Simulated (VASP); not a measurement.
Set up this calculation in VASP 6.6.1, as the native input.

```yaml
Task: single point
Functional: PBEsol
Potentials_or_basis: VASP PAW PBE potentials, release 64 (Mg_sv, O)
Cutoff: 620 eV
k_mesh: 3 × 3 × 3
Occupations: fermi-dirac, width 0.02 eV
Spin: no spin polarisation
Dipole_correction: no
Further_INCAR_settings: LREAL = Auto; ALGO = Normal; EDIFF = 1e-06; NBANDS = 83
```

The structure of Mg9O8 (a cell with a defect) lies in POSCAR:

```
Mg9O8
1.0
    0.0000000000      4.1515000000      4.1515000000
    4.1515000000      0.0000000000      4.1515000000
    4.1515000000      4.1515000000      0.0000000000
Mg O
9 8
Direct
    0.0467553808     -0.1396963318      0.0466262415
   -0.0078627556      0.0150753689      0.4965295678
    0.0055009349      0.5168736576      0.0053711932
    0.0055087990      0.5168555632      0.4725557870
    0.4966471802      0.0150709206     -0.0079881703
    0.4966676499      0.0150677097      0.4965635382
    0.4726836970      0.5168468572      0.0053847313
    0.4924764650      0.5231738038      0.4923383968
   -0.0930227001      0.2796694670      0.9068414143
    0.2461002409      0.2622534239      0.2459732385
    0.2652441634      0.2907541030      0.7221434657
    0.2602538537      0.7457910626      0.2601306109
    0.2602416551      0.7458188356      0.7341197600
    0.7222774103      0.2907198584      0.2651252760
    0.7223123856      0.2906731010      0.7221944139
    0.7342446153      0.7458268286      0.2601120073
    0.7560265545      0.7324560006      0.7559065579
```

One way to write it, as run:

INCAR

```
SYSTEM = Mg9O8
  PREC = Accurate
  ENCUT = 620
  EDIFF = 1E-6
  ISMEAR = -1
  SIGMA = 0.02
  LREAL = Auto
  LASPH = .True.
  NELM = 120
  ALGO = Normal
  ISIF = 2
  LWAVE = .False.
  LCHARG = .False.
  GGA = PS
  NBANDS = 83
  GGA_COMPAT = .False.
```

KPOINTS

```
Automatic mesh
0
Gamma
  3 3 3
  0 0 0
```

Potentials or basis: VASP PAW PBE potentials, release 64 (Mg_sv, O).

Run with:

```sh
$ cat potpaw_PBE.64/Mg_sv/POTCAR potpaw_PBE.64/O/POTCAR > POTCAR
$ mpirun -np 1 vasp_std > vasp.out
```

It gave:

```
Pressure               : 50.3 GPa
Largest force          : 0.027 eV/Å
Band gap on the k mesh : 0.34 eV
```

Caveat: the k points lie up to 0.44 Å⁻¹ apart; the PAW data sets were made with another functional, which shifts forces and pressure a little.

Wall time 6.6 min on 1 thread of Intel(R) Xeon(R) Platinum 8259CL CPU @ 2.50GHz (Skylake/Cascade Lake) (shared host), peak memory 0.37 GiB.
